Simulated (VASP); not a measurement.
# CuAu3 (P4/mmm) in VASP: notebook

CuAu3 is run at these levels: PBEsol; tasks: single point.

Program: VASP 6.6.1. These are calculated values, not measurements. Logs are shortened: lines on timing, memory, paths and dates and some standing lists are left out, and cuts for length are marked.

### 1 The cell of the first run

It takes space group P4/mmm (No. 123, tetragonal). Conventional cell: a = 3.994 Å, b = 3.994 Å, c = 3.895 Å, α = 90.00°, β = 90.00°, γ = 90.00°. Cu (site symmetry 4/mmm) has 12 Au at 2.79 to 2.82 Å within 3.7 Å. Au (site symmetry 4/mmm) has 8 Au at 2.79 Å and 4 Cu at 2.82 Å within 3.7 Å. Au (site symmetry mmm) has 4 Cu at 2.79 Å and 8 Au at 2.79 to 2.82 Å within 3.7 Å.

### 2 Single point, PBEsol (uniaxial strain along a: -2.0 %)

Contents of INCAR:

```
ALGO = Fast
EDIFF = 1E-7
ENCUT = 520
GGA = PS
ISIF = 2
ISMEAR = 0
LASPH = True
LCHARG = False
LREAL = False
LWAVE = False
NBANDS = 30
NELM = 60
PREC = Accurate
SIGMA = 0.1
```

Contents of KPOINTS:

```
k-points
0
Gamma
  14 14 14
```

Contents of POSCAR:

```
CuAu3
1.0
    3.8947667138      0.0000000000      0.0000000000
    0.0000000000      3.9941230075      0.0000000000
    0.0000000000      0.0000000000      3.9941230075
Cu Au
1 3
Direct
    0.0000000000      0.0000000000      0.0000000000
    0.0000000000      0.5000000000      0.5000000000
    0.5000000000      0.0000000000      0.5000000000
    0.5000000000      0.5000000000      0.0000000000
```

Potentials or basis: VASP PAW PBE potentials, release 64 (Cu, Au).

Launch:

```
$ cat potpaw_PBE.64/Cu/POTCAR potpaw_PBE.64/Au/POTCAR > POTCAR
$ mpirun -np 1 vasp_std > vasp.out
```

OUTCAR:

```text
EDIFF = 1E-7
   ENCUT = 520
   GGA = PS
   ISIF = 2
   ISMEAR = 0
   LASPH = True
   LREAL = False
   NELM = 60
   PREC = Accurate

 ion  position               nearest neighbor table
   1  0.000  0.000  0.000-   3 2.79   4 2.79   3 2.79   4 2.79   3 2.79   4 2.79   3 2.79   4 2.79
                             2 2.82   2 2.82   2 2.82   2 2.82
   2  0.000  0.500  0.500-   3 2.79   4 2.79   4 2.79   3 2.79   3 2.79   4 2.79   4 2.79   3 2.79
                             1 2.82   1 2.82   1 2.82   1 2.82
   3  0.500  0.000  0.500-   1 2.79   2 2.79   1 2.79   2 2.79   1 2.79   2 2.79   1 2.79   2 2.79
                             4 2.82   4 2.82   4 2.82   4 2.82
   4  0.500  0.500  0.000-   1 2.79   2 2.79   2 2.79   1 2.79   1 2.79   2 2.79   2 2.79   1 2.79
                             3 2.82   3 2.82   3 2.82   3 2.82

  LATTYP: Found a simple tetragonal cell.
 ALAT       =     3.9941230075
 C/A-ratio  =     0.9751243781

  Lattice vectors:

 A1 = (   0.0000000000,   3.9941230075,   0.0000000000)
 A2 = (   0.0000000000,   0.0000000000,   3.9941230075)
 A3 = (   3.8947667138,   0.0000000000,   0.0000000000)

Analysis of symmetry for initial positions (statically):
=====================================================================
 Subroutine PRICEL returns:
 Original cell was already a primitive cell.

 Routine SETGRP: Setting up the symmetry group for a
 simple tetragonal supercell.

 Subroutine GETGRP returns: Found 16 space group operations
 (whereof 16 operations were pure point group operations)
 out of a pool of 16 trial point group operations.

The static configuration has the point symmetry D_4h.

Analysis of symmetry for dynamics (positions and initial velocities):
=====================================================================
 Subroutine PRICEL returns:
 Original cell was already a primitive cell.

 Routine SETGRP: Setting up the symmetry group for a
 simple tetragonal supercell.

 Subroutine GETGRP returns: Found 16 space group operations
 (whereof 16 operations were pure point group operations)
 out of a pool of 16 trial point group operations.

The dynamic configuration has the point symmetry D_4h.

 Subroutine INISYM returns: Found 16 space group operations
 (whereof 16 operations are pure point group operations),
 and found     1 'primitive' translations

----------------------------------------------------------------------------------------

                                     Primitive cell

  volume of cell :      62.1333

[... 88 lines left out ...]
   LSORBIT =      F    spin-orbit coupling
   LASPH  =      T    aspherical Exc in radial PAW
   ENCUT  =  520.0 eV  38.22 Ry    6.18 a.u.   7.24  7.43  7.43*2*pi/ulx,y,z
   NELM   =     60;   NELMIN=  2; NELMDL= -5     # of ELM steps
   EDIFF  = 0.1E-06   stopping-criterion for ELM
   LREAL  =      F    real-space projection
   EDIFFG = 0.1E-05   stopping-criterion for IOM
   NSW    =      0    number of steps for IOM
   IBRION =     -1    ionic relax: 0-MD 1-quasi-New 2-CG
   NFREE  =      0    steps in history (QN), initial steepest desc. (CG)
   ISIF   =      2    stress and relaxation
   ISYM   =      2    0-nonsym 1-usesym 2-fastsym
   POTIM  = 0.5000    time-step for ionic-motion
   TEBEG  =    0.0;   TEEND  =   0.0 temperature during run
   PSTRESS=    0.0 pullay stress
   NELECT =      44.0000    total number of electrons
   NUPDOWN=      -1.0000    fix difference up-down
   EMIN   =  10.00;   EMAX   =-10.00  energy-range for DOS
   EFERMI =   0.00;   METHOD = LEGACY
   ISMEAR =     0;   SIGMA  =   0.10  broadening in eV -4-tet -1-fermi 0-gaus
   EFERMI_NEDOS =   21; number of points for ismear=-14 and -15
   IALGO  =     68    algorithm
   IMIX   =      4    mixing-type and parameters
     AMIX     =   0.40;   BMIX     =  1.00
     AMIX_MAG =   1.60;   BMIX_MAG =  1.00
  volume/ion in A,a.u.               =      15.53       104.82
  Fermi-wavevector in a.u.,A,eV,Ry     =   1.459209  2.757506 28.970777  2.129292
  Thomas-Fermi vector in A             =   2.575803
   LORBIT       =      0    0 simple, 1 ext, 2 COOP (PROOUT), +10 PAW based schemes
   GGA     = PS    functional components
   LHFCALC =     F    Hartree Fock is set to
   AEXX    =    0.0000 exact exchange contribution
   IVDW    =     0    specifies the selected vdW correction
   LEPSILON=     F    determine dielectric tensor
   LRPA    =     F    only Hartree local field effects (RPA)
 non-spin polarized calculation
 RMM-DIIS sequential band-by-band and
 Gauss-broadening in eV      SIGMA  =   0.10
  energy-cutoff  :      520.00
  volume of cell :       62.13
 maximum number of plane-waves:      1703
 NGX is ok and might be reduce to    30

 number of electron      44.0000024 magnetization

 Free energy of the ion-electron system (eV)
  ---------------------------------------------------
  ext. energy  EPLUGINS =         0.00000000
  ---------------------------------------------------
  free energy    TOTEN  =       -16.19178787 eV

  energy without entropy =      -16.18612860  energy(sigma->0) =      -16.18895824

 E-fermi :   9.2885     XC(G=0): -12.9578

 val. band max:        9.2841423822   @ k =   0.2857   0.3571   0.3571
 cond. band min:       9.2896156515   @ k =   0.5000   0.5000   0.0000
 fundamental gap:      0.0054732693
 Fermi energy:         9.2885129104

 k-point     1 :       0.0000    0.0000    0.0000
  band No.  band energies     occupation
      1      -0.8803      2.00000
      2       1.6052      2.00000
      3       2.4454      2.00000
      4       2.4454      2.00000
      5       2.4780      2.00000
      6       2.5220      2.00000
[... 781 lines left out ...]
     29      19.2485      0.00000
     30      20.1664      0.00000

 [... further k-points ...]
[... 5 lines left out ...]
  --------------------------------------------------------------------------------------
  -------------------------------------------------------------------------------------
  Total        0.8844287      0.4738792      0.4738792      0.0000000      0.0000000      0.0000000
  in kB       22.8059985     12.2195120     12.2195120      0.0000000      0.0000000      0.0000000
  external PRESSURE =      15.7483408 kB  Pullay stress =       0.0000000 kB

 VOLUME and BASIS-vectors are now :
 -----------------------------------------------------------------------------
  energy-cutoff  :      520.00
  volume of cell :       62.13
      direct lattice vectors                 reciprocal lattice vectors
     3.894766714  0.000000000  0.000000000     0.256754788  0.000000000  0.000000000
     0.000000000  3.994123007  0.000000000     0.000000000  0.250367852  0.000000000
     0.000000000  0.000000000  3.994123007     0.000000000  0.000000000  0.250367852

 POSITION                                       TOTAL-FORCE (eV/Angst)
 -----------------------------------------------------------------------------------
      0.00000      0.00000      0.00000         0.000000      0.000000      0.000000
      0.00000      1.99706      1.99706         0.000000      0.000000      0.000000
      1.94738      0.00000      1.99706         0.000000      0.000000      0.000000
      1.94738      1.99706      0.00000         0.000000      0.000000      0.000000
 -----------------------------------------------------------------------------------
    total drift:                                0.000000      0.000000     -0.000000

  FREE ENERGIE OF THE ION-ELECTRON SYSTEM (eV)
  ---------------------------------------------------
  free  energy   TOTEN  =       -16.1917878748 eV

  energy  without entropy=      -16.1861286005  energy(sigma->0) =      -16.18895824
```

OSZICAR:

```text
N       E                     dE             d eps       ncg     rms          rms(c)
DAV:   1     0.359423987035E+03    0.35942E+03   -0.21634E+04 17832   0.181E+03
DAV:   2     0.422867744746E+01   -0.35520E+03   -0.33121E+03 18330   0.395E+02
DAV:   3    -0.175917840843E+02   -0.21820E+02   -0.20992E+02 19516   0.100E+02
DAV:   4    -0.180002933423E+02   -0.40851E+00   -0.40782E+00 19604   0.128E+01
[... 12 lines left out ...]
RMM:  17    -0.161917900234E+02    0.17184E-07   -0.27112E-06 19005   0.820E-03    0.132E-02
RMM:  18    -0.161917893021E+02    0.72124E-06   -0.52248E-07 15030   0.794E-03    0.120E-02
RMM:  19    -0.161917880561E+02    0.12460E-05   -0.17813E-06 17464   0.129E-02    0.668E-03
RMM:  20    -0.161917879438E+02    0.11232E-06   -0.15453E-07 12206   0.333E-03    0.503E-03
RMM:  21    -0.161917878748E+02    0.68967E-07   -0.69323E-08 11060   0.220E-03
   1 F= -.16191788E+02 E0= -.16188958E+02  d E =-.565927E-02
```

Wall time 12 min (1 thread of Intel Xeon 8259CL, shared host); peak memory 0.54 GiB.

What came out:

```
Free energy            : -16.1918 eV
Pressure               : 1.6 GPa
Band gap on the k mesh : zero (bands 22 and 23 overlap by 2.16 eV)
```

Levels at points of the mesh, in eV from the Fermi level:
| k point | band 18 | band 19 | band 20 | band 21 | band 22 | band 23 | band 24 | band 25 | band 26 | band 27 |
| --- | --- | --- | --- | --- | --- | --- | --- | --- | --- | --- |
| (0.00, 0.00, 0.00) | -1.52 | -1.52 | -1.46 | -1.46 | 0.75 | 0.75 | 1.21 | 5.79 | 6.17 | 6.99 |
| (0.50, 0.00, 0.00) | -2.38 | -2.16 | -2.00 | -1.65 | -1.55 | 5.09 | 5.44 | 5.94 | 5.94 | 6.51 |
| (0.00, 0.50, 0.00) | -2.33 | -2.20 | -1.95 | -1.51 | -1.47 | 5.34 | 5.72 | 5.76 | 6.15 | 6.21 |
| (0.50, 0.50, 0.00) | -2.23 | -2.23 | -2.21 | -0.74 | -0.16 | 0.00 | 0.00 | 8.26 | 8.77 | 9.02 |
| (0.00, 0.50, 0.50) | -2.25 | -2.25 | -2.25 | -0.87 | -0.31 | -0.20 | -0.20 | 8.63 | 9.34 | 9.58 |
| (0.50, 0.50, 0.50) | -1.68 | -1.68 | -1.63 | -1.25 | -1.18 | -1.18 | -1.18 | 3.02 | 3.02 | 3.12 |

Caveat: the cell differs from its parent crystal (uniaxial strain along a: -2.0 %); the PAW data sets were made with another functional, which shifts forces and pressure a little; spin-orbit coupling is left out, which moves the levels of the heavy elements.

### 3 Single point, PBEsol (uniaxial strain along a: -4.0 %, then relaxed in part)

Contents of INCAR:

```
  ALGO = Fast
  EDIFF = 1E-6
  ENCUT = 520
  GGA = PS
  ISIF = 2
  ISMEAR = 0
  LASPH = T
  LCHARG = F
  LREAL = F
  LWAVE = F
  NBANDS = 30
  NELM = 100
  PREC = Accurate
  SIGMA = 0.1
```

KPOINTS is that of step 2.

Contents of POSCAR:

```
CuAu3
1.0
    3.8152816788      0.0000000000      0.0000000000
    0.0000000000      4.0503055389      0.0000000000
    0.0000000000      0.0000000000      4.0503055389
Cu Au
1 3
Direct
    0.0000000000      0.0000000000      0.0000000000
    0.0000000000      0.5000000000      0.5000000000
    0.5000000000      0.0000000000      0.5000000000
    0.5000000000      0.5000000000      0.0000000000
```

Potentials or basis: VASP PAW PBE potentials, release 64 (Cu, Au).

Launch:

```
$ cat potpaw_PBE.64/Cu/POTCAR potpaw_PBE.64/Au/POTCAR > POTCAR
$ mpirun -np 1 vasp_std > vasp.out
```

It took 9 min on 1 thread of Intel Xeon 8259CL, shared host; peak memory 0.53 GiB.

Results (log left out):

```
Free energy            : -16.1814 eV
Pressure               : 0.3 GPa
Band gap on the k mesh : zero (bands 22 and 23 overlap by 2.04 eV)
```

Stress tensor (GPa, compression positive):
```
 1.55  0.00  0.00
 0.00 -0.36  0.00
 0.00  0.00 -0.36
```

Levels at points of the mesh, in eV from the Fermi level:
| k point | band 19 | band 20 | band 21 | band 22 | band 23 | band 24 | band 25 | band 26 |
| --- | --- | --- | --- | --- | --- | --- | --- | --- |
| (0.00, 0.00, 0.00) | -1.49 | -1.38 | -1.38 | 0.59 | 0.59 | 1.69 | 5.44 | 6.04 |
| (0.50, 0.00, 0.00) | -2.10 | -2.03 | -1.77 | -1.59 | 4.83 | 5.09 | 5.95 | 5.95 |
| (0.00, 0.50, 0.00) | -2.18 | -1.92 | -1.44 | -1.43 | 5.33 | 5.42 | 5.77 | 5.89 |
| (0.50, 0.50, 0.00) | -2.19 | -2.16 | -0.67 | -0.09 | 0.09 | 0.10 | 8.08 | 8.48 |
| (0.00, 0.50, 0.50) | -2.24 | -2.24 | -0.96 | -0.43 | -0.39 | -0.39 | 8.96 | 9.86 |
| (0.50, 0.50, 0.50) | -1.63 | -1.56 | -1.19 | -1.13 | -1.13 | -1.12 | 2.97 | 2.97 |

Caveat: the cell differs from its parent crystal (uniaxial strain along a: -4.0 %, then relaxed in part); the PAW data sets were made with another functional, which shifts forces and pressure a little; spin-orbit coupling is left out, which moves the levels of the heavy elements.
